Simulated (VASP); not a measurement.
# Al18SiH2 in VASP: single point with PBE

Aim: the single point of Al18SiH2 with PBE.

Program: VASP 6.6.1. These are calculated values, not measurements. Logs are shortened: lines on timing, memory, paths and dates and some standing lists are left out, and cuts for length are marked.

### 1 The cell of the first run

The cell holds layers a few Å apart, 21 atoms: a = 12.150 Å, b = 5.728 Å, c = 16.864 Å, α = 90.00°, β = 90.00°, γ = 90.00°.

### 2 Single point, PBE

INCAR reads:

```
PREC = Accurate
ENCUT = 400
EDIFF = 1E-6
ISMEAR = -1
SIGMA = 0.15
LREAL = False
LASPH = True
NELM = 120
ALGO = Normal
ISIF = 2
LWAVE = False
LCHARG = True
GGA = PE
LELF = True
LVHAR = True
NBANDS = 46
GGA_COMPAT = False
NELMDL = -8
```

KPOINTS reads:

```
Automatic mesh
0
Gamma
  1 2 1
```

POSCAR reads:

```
Al18SiH2
1.0
   12.1500000000      0.0000000000      0.0000000000
    0.0000000000      5.7275650000      0.0000000000
    0.0000000000      0.0000000000     16.8637820000
Al Si H
18 1 2
Direct
    0.0000000000      0.0000000000      0.0592986793
    0.3333333333      0.0000000000      0.0592986793
    0.6666666667      0.0000000000      0.0592986793
    0.0000000000      0.5000030554      0.0592986793
    0.3333333333      0.5000030554      0.0592986793
    0.6666666667      0.5000030554      0.0592986793
   -1.2470370370      1.6688767391      2.3084442149
    0.4995967078      0.6402197094      0.1944462992
    0.2843703704     -0.7268184647      0.4929321311
    0.0935226337      0.7701003830     -0.0698657039
    0.0856954733     -1.6271487098      0.8501414451
    0.3828312757      1.8333619959      0.5949555088
    1.1730781893     -0.8468869406      1.0046382241
    0.0133991770     -1.7358161802      0.4260610105
   -0.4264444444      0.1213953923      0.2039281580
   -0.1127736626     -2.1751651880      0.3533608297
    1.1838353909      0.7375909309      0.6539932739
    1.8245679012      1.6821109843      1.1666184964
    0.6558683128      0.2321056156      0.7917322461
   -4.8173004115    128.4149372377    126.8938248846
   46.5886666667    107.5404993221    -21.2193504399
```

Potentials or basis: VASP PAW PBE potentials, release 64 (Al, Si, H).

Launch:

```console
$ cat potpaw_PBE.64/Al/POTCAR potpaw_PBE.64/Si/POTCAR potpaw_PBE.64/H/POTCAR > POTCAR
$ mpirun -np 1 vasp_std > vasp.out
```

OUTCAR:

```text
PREC = Accurate
   ENCUT = 400
   EDIFF = 1E-6
   ISMEAR = -1
   LREAL = False
   LASPH = True
   NELM = 120
   ISIF = 2
   GGA = PE
   NELMDL = -8

 ion  position               nearest neighbor table
   1  0.000  0.000  0.059-  13 2.46  10 2.79   4 2.86   4 2.86  18 3.34
   2  0.333  0.000  0.059-  13 2.33   5 2.86   5 2.86
   3  0.667  0.000  0.059-  15 2.78   6 2.86   6 2.86  18 3.20
   4  0.000  0.500  0.059-   1 2.86   1 2.86  10 2.90  18 2.98  13 3.04
   5  0.333  0.500  0.059-   2 2.86   2 2.86  13 2.93   8 3.15
   6  0.667  0.500  0.059-  18 2.84   3 2.86   3 2.86   8 3.16
   7  0.753  0.669  0.308-  16 2.01  18 2.55
   8  0.500  0.640  0.194-  15 2.90  15 3.11   5 3.15   6 3.16
   9  0.284  0.273  0.493-  12 3.28
  10  0.094  0.770  0.930-  11 2.65  13 2.71   1 2.79   4 2.90
  11  0.086  0.373  0.850-  20 1.41  10 2.65  13 3.08
  12  0.383  0.833  0.595-  17 2.67   9 3.28
  13  0.173  0.153  0.005-   2 2.33   1 2.46  10 2.71   5 2.93   4 3.04  11 3.08
  14  0.013  0.264  0.426-  16 3.19
  15  0.574  0.121  0.204-   3 2.78   8 2.90   8 3.11
  16  0.887  0.825  0.353-   7 2.01  14 3.19  18 3.34
  17  0.184  0.738  0.654-  12 2.67
  18  0.825  0.682  0.167-   7 2.55   6 2.84   4 2.98   3 3.20   1 3.34  16 3.34
  19  0.656  0.232  0.792-  21 1.95
  20  0.183  0.415  0.894-  11 1.41
  21  0.589  0.540  0.781-  19 1.95

  LATTYP: Found a simple orthorhombic cell.
 ALAT       =     5.7275650000
 B/A-ratio  =     2.1213203167
 C/A-ratio  =     2.9443196192

  Lattice vectors:

 A1 = (   0.0000000000,  -5.7275650000,   0.0000000000)
 A2 = (  12.1500000000,   0.0000000000,   0.0000000000)
 A3 = (   0.0000000000,   0.0000000000,  16.8637820000)

Analysis of symmetry for initial positions (statically):
=====================================================================
 Subroutine PRICEL returns:
 Original cell was already a primitive cell.

 Routine SETGRP: Setting up the symmetry group for a
 simple orthorhombic supercell.

 Subroutine GETGRP returns: Found  1 space group operations
 (whereof  1 operations were pure point group operations)
 out of a pool of  8 trial point group operations.

The static configuration has the point symmetry C_1 .

Analysis of symmetry for dynamics (positions and initial velocities):
=====================================================================
 Subroutine PRICEL returns:
 Original cell was already a primitive cell.

 Routine SETGRP: Setting up the symmetry group for a
 simple orthorhombic supercell.

 Subroutine GETGRP returns: Found  1 space group operations
 (whereof  1 operations were pure point group operations)
 out of a pool of  8 trial point group operations.

The dynamic configuration has the point symmetry C_1 .

 Subroutine INISYM returns: Found  1 space group operations
 (whereof  1 operations are pure point group operations),
 and found     1 'primitive' translations

----------------------------------------------------------------------------------------

                                     Primitive cell

  volume of cell :    1173.5492

  direct lattice vectors                    reciprocal lattice vectors
    12.150000000  0.000000000  0.000000000     0.082304527  0.000000000  0.000000000
     0.000000000  5.727565000  0.000000000     0.000000000  0.174594265  0.000000000
     0.000000000  0.000000000 16.863782000     0.000000000  0.000000000  0.059298679

  length of vectors
    12.150000000  5.727565000 16.863782000     0.082304527  0.174594265  0.059298679

  position of ions in fractional coordinates (direct lattice)
     0.000000000  0.000000000  0.059298679
     0.333333333  0.000000000  0.059298679
     0.666666667  0.000000000  0.059298679
     0.000000000  0.500003055  0.059298679
     0.333333333  0.500003055  0.059298679
     0.666666667  0.500003055  0.059298679
[... 13 lines left out ...]
     0.182699589  0.414937238  0.893824885
     0.588666667  0.540499322  0.780649560

  ion indices of the primitive-cell ions
   primitive index   ion index
                 1           1
                 2           2
                 3           3
                 4           4
                 5           5
                 6           6
[... 13 lines left out ...]
                20          20
                21          21

----------------------------------------------------------------------------------------

 KPOINTS: Automatic mesh

Automatic generation of k-mesh.
 Grid dimensions read from file:
 generate k-points for:    1    2    1

 Generating k-lattice:

  Cartesian coordinates                     Fractional coordinates (reciprocal lattice)
     0.082304527  0.000000000  0.000000000     1.000000000  0.000000000  0.000000000
     0.000000000  0.087297132  0.000000000     0.000000000  0.500000000  0.000000000
     0.000000000  0.000000000  0.059298679     0.000000000  0.000000000  1.000000000

  Length of vectors
     0.082304527  0.087297132  0.059298679

  Shift w.r.t. Gamma in fractional coordinates (k-lattice)
     0.000000000  0.000000000  0.000000000

 Subroutine IBZKPT returns following result:
 ===========================================

 Found      2 irreducible k-points:

 Following reciprocal coordinates:
            Coordinates               Weight
  0.000000  0.000000  0.000000      1.000000
  0.000000  0.500000  0.000000      1.000000
   k-points           NKPTS =      2   k-points in BZ     NKDIM =      2   number of bands    NBANDS=     46
   number of dos      NEDOS =    301   number of ions     NIONS =     21
   total plane-waves  NPLWV = 358400
   dimension x,y,z NGX =    80 NGY =   40 NGZ =  112
   dimension x,y,z NGXF=   160 NGYF=   80 NGZF=  224
   ions per type =              18   1   2
   NGX,Y,Z   is equivalent  to a cutoff of  10.95, 11.61, 11.04 a.u.
   NGXF,Y,Z  is equivalent  to a cutoff of  21.89, 23.22, 22.08 a.u.
 SYSTEM =  unknown system
   PREC   = accura    normal or accurate (medium, high low for compatibility)
   ISTART =      0    job   : 0-new  1-cont  2-samecut
   ICHARG =      2    charge: 1-file 2-atom 10-const
   ISPIN  =      1    spin polarized calculation?
   LNONCOLLINEAR =      F non collinear calculations
   LSORBIT =      F    spin-orbit coupling
   LASPH  =      T    aspherical Exc in radial PAW
   ENCUT  =  400.0 eV  29.40 Ry    5.42 a.u.  19.81  9.34 27.50*2*pi/ulx,y,z
   NELM   =    120;   NELMIN=  2; NELMDL= -8     # of ELM steps
   EDIFF  = 0.1E-05   stopping-criterion for ELM
   LREAL  =      F    real-space projection
   EDIFFG = 0.1E-04   stopping-criterion for IOM
   NSW    =      0    number of steps for IOM
   IBRION =     -1    ionic relax: 0-MD 1-quasi-New 2-CG
   NFREE  =      0    steps in history (QN), initial steepest desc. (CG)
   ISIF   =      2    stress and relaxation
   ISYM   =      2    0-nonsym 1-usesym 2-fastsym
   POTIM  = 0.5000    time-step for ionic-motion
   TEBEG  =    0.0;   TEEND  =   0.0 temperature during run
   PSTRESS=    0.0 pullay stress
   NELECT =      60.0000    total number of electrons
   NUPDOWN=      -1.0000    fix difference up-down
   EMIN   =  10.00;   EMAX   =-10.00  energy-range for DOS
   EFERMI =   0.00;   METHOD = LEGACY
   ISMEAR =    -1;   SIGMA  =   0.15  broadening in eV -4-tet -1-fermi 0-gaus
   EFERMI_NEDOS =   21; number of points for ismear=-14 and -15
   IALGO  =     38    algorithm
   IMIX   =      4    mixing-type and parameters
     AMIX     =   0.40;   BMIX     =  1.00
     AMIX_MAG =   1.60;   BMIX_MAG =  1.00
  volume/ion in A,a.u.               =      55.88       377.12
  Fermi-wavevector in a.u.,A,eV,Ry     =   0.607610  1.148216  5.023132  0.369190
  Thomas-Fermi vector in A             =   1.662135
   LORBIT       =      0    0 simple, 1 ext, 2 COOP (PROOUT), +10 PAW based schemes
   GGA     = PE    functional components
   LHFCALC =     F    Hartree Fock is set to
   AEXX    =    0.0000 exact exchange contribution
   IVDW    =     0    specifies the selected vdW correction
   LEPSILON=     F    determine dielectric tensor
   LRPA    =     F    only Hartree local field effects (RPA)
 non-spin polarized calculation
  energy-cutoff  :      400.00
  volume of cell :     1173.55
 maximum number of plane-waves:     21346
 NGX is ok and might be reduce to    80

 number of electron      59.9999999 magnetization

 Free energy of the ion-electron system (eV)
  ---------------------------------------------------
  ext. energy  EPLUGINS =         0.00000000
  ---------------------------------------------------
  free energy    TOTEN  =       -49.89361675 eV

  energy without entropy =      -48.35865992  energy(sigma->0) =      -49.12613833

 E-fermi :  -0.6833     XC(G=0):  -5.2284

 val. band max:       -0.7233524909   @ k =   0.0000   0.0000   0.0000
 cond. band min:      -0.6799974284   @ k =   0.0000   0.5000   0.0000
 fundamental gap:      0.0433550625
 Fermi energy:        -0.6832705172

 k-point     1 :       0.0000    0.0000    0.0000
  band No.  band energies     occupation
      1      -8.6053      2.00000
      2      -7.6923      2.00000
      3      -7.5599      2.00000
      4      -7.0524      2.00000
      5      -6.8261      2.00000
      6      -6.6819      2.00000
[... 34 lines left out ...]
     41       0.6247      0.00033
     42       0.6563      0.00026

 k-point     2 :       0.0000    0.5000    0.0000
  band No.  band energies     occupation
      1      -7.9003      2.00000
      2      -7.5065      2.00000
      3      -7.5032      2.00000
      4      -7.2585      2.00000
      5      -6.3559      2.00000
      6      -6.2673      2.00000
[... 34 lines left out ...]
     41       0.8223      0.00009
     42       0.9359      0.00004
 [bands above 42 left out]

------------------------ aborting loop because EDIFF is reached ----------------------------------------

  FORCE on cell =-STRESS in cart. coord.  units (eV):
  Direction    XX          YY          ZZ          XY          YZ          ZX
  --------------------------------------------------------------------------------------
  -------------------------------------------------------------------------------------
  Total        0.9393676    -21.3586116    -10.6979956      7.6187008      3.5555335      4.0477955
  in kB        1.2824630    -29.1596507    -14.6053415     10.4013621      4.8541599      5.5262161
  external PRESSURE =     -14.1608430 kB  Pullay stress =       0.0000000 kB

 VOLUME and BASIS-vectors are now :
 -----------------------------------------------------------------------------
  energy-cutoff  :      400.00
  volume of cell :     1173.55
      direct lattice vectors                 reciprocal lattice vectors
    12.150000000  0.000000000  0.000000000     0.082304527  0.000000000  0.000000000
     0.000000000  5.727565000  0.000000000     0.000000000  0.174594265  0.000000000
     0.000000000  0.000000000 16.863782000     0.000000000  0.000000000  0.059298679

 POSITION                                       TOTAL-FORCE (eV/Angst)
 -----------------------------------------------------------------------------------
      0.00000      0.00000      1.00000        -1.402080     -0.422104      0.775530
      4.05000      0.00000      1.00000         2.048415     -1.197813      1.009702
      8.10000      0.00000      1.00000         0.214971     -0.143274      0.166251
      0.00000      2.86380      1.00000        -0.144538     -0.032010     -0.123734
      4.05000      2.86380      1.00000         0.025017      0.233641      0.145936
      8.10000      2.86380      1.00000        -0.145336     -0.084989      0.475617
[... 13 lines left out ...]
      2.21980      2.37658     15.07327         3.760856      0.624560      2.472777
      7.15230      3.09574     13.16470         0.958864     -2.115294      0.223216
 -----------------------------------------------------------------------------------
    total drift:                                0.000302     -0.000199      0.000053

  FREE ENERGIE OF THE ION-ELECTRON SYSTEM (eV)
  ---------------------------------------------------
  free  energy   TOTEN  =       -49.8936167464 eV

  energy  without entropy=      -48.3586599190  energy(sigma->0) =      -49.12613833
```

It took 4.1 min on 1 thread of Intel Xeon 8481C, shared host; peak memory 0.72 GiB.

Results:

```yaml
Free_energy: -49.8936 eV
Largest_force: 7.550 eV/Å
Band_gap_on_the_k_mesh: zero (bands 30 and 31 overlap by 0.11 eV)
```

Forces in eV/Å, atoms in the order of the input:
```
Al  -1.402 -0.422  0.776
Al   2.048 -1.198  1.010
Al   0.215 -0.143  0.166
Al  -0.145 -0.032 -0.124
Al   0.025  0.234  0.146
Al  -0.145 -0.085  0.476
Al  -6.295 -3.269 -2.586
Al   0.530 -0.035 -0.582
Al  -0.354 -0.137  0.507
Al   0.074 -0.059  0.021
Al  -3.564 -0.830 -1.936
Al  -0.423  0.209 -0.334
Al  -0.835  1.808 -1.373
Al  -0.038 -0.111 -0.272
Al  -0.115  0.158 -0.242
Al   6.121  3.301  2.575
Al   0.108 -0.177  0.015
Al   0.442  0.183 -0.962
Si  -0.967  2.094  0.025
H    3.761  0.625  2.473
H    0.959 -2.115  0.223
```

Levels at points of the mesh, in eV from the Fermi level:
```
           k point  band 27  band 28  band 29  band 30  band 31  band 32
(0.00, 0.00, 0.00)    -0.46    -0.28    -0.17    -0.07    -0.04     0.06
(0.00, 0.50, 0.00)    -0.29    -0.11     0.00     0.07     0.14     0.23
```

Caveat: the k points lie up to 0.55 Å⁻¹ apart.

The gap in the log of VASP goes by the Fermi energy; the results here count the filled bands.